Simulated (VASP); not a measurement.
# Cu: single point with PBEsol

Cu:

```
CELL_PARAMETERS angstrom
1.26030 -2.18290 -4.11652
1.26030 -2.18290 4.11652
-5.04118 0.00000 0.00000
ATOMIC_POSITIONS crystal
Cu 0.04167 0.29167 0.33333
Cu 0.54167 0.79167 0.33333
Cu 0.04167 0.29167 0.83333
Cu 0.54167 0.79167 0.83333
Cu 0.95833 0.70833 0.16667
Cu 0.45833 0.20833 0.16667
Cu 0.95833 0.70833 0.66667
Cu 0.45833 0.20833 0.66667
```

This isn't the form of Cu at room conditions, which is fcc.

```yaml
Program: VASP 6.6.1
Task: single point
Functional: PBEsol
Potentials_or_basis: VASP PAW PBE potentials, release 64 (Cu)
Cutoff: 520 eV
k_mesh: 16 × 16 × 16
Occupations: gaussian, width 0.15 eV
Spin: no spin polarisation
Dipole_correction: no
Further_INCAR_settings: ALGO = Normal; EDIFF = 1e-07; NBANDS = 54
```

- Pressure: 0.7 GPa
- Band gap on the k mesh: zero (bands 44 and 45 overlap by 2.43 eV)

Stress tensor (GPa, compression positive):
```
0.35 0.00 0.00
0.00 0.35 0.00
0.00 0.00 1.42
```

Levels at points of the mesh, in eV from the Fermi level:
| k point | band 41 | band 42 | band 43 | band 44 | band 45 | band 46 | band 47 | band 48 |
| --- | --- | --- | --- | --- | --- | --- | --- | --- |
| (0.00, 0.00, 0.00) | -1.55 | -1.14 | 0.01 | 0.44 | 0.44 | 0.44 | 0.44 | 1.65 |
| (0.50, 0.00, 0.00) | -1.56 | -1.56 | -0.07 | -0.07 | 0.20 | 0.20 | 3.34 | 3.34 |
| (0.50, 0.50, 0.00) | -1.55 | -1.55 | 0.01 | 0.01 | 0.44 | 0.44 | 1.65 | 1.65 |
| (0.00, 0.00, 0.50) | -1.62 | -1.62 | 0.95 | 0.95 | 0.95 | 0.95 | 2.83 | 2.83 |
| (0.50, 0.50, 0.50) | -1.51 | -1.51 | -1.51 | -1.51 | -0.30 | -0.30 | 5.87 | 5.87 |

It took 15 min on 4 MPI ranks on Intel(R) Xeon(R) Platinum 8259CL CPU @ 2.50GHz (Skylake/Cascade Lake) (shared host), peak memory 1.8 GiB a rank.

Caveat: the PAW data sets were made with another functional, which shifts forces and pressure a little.
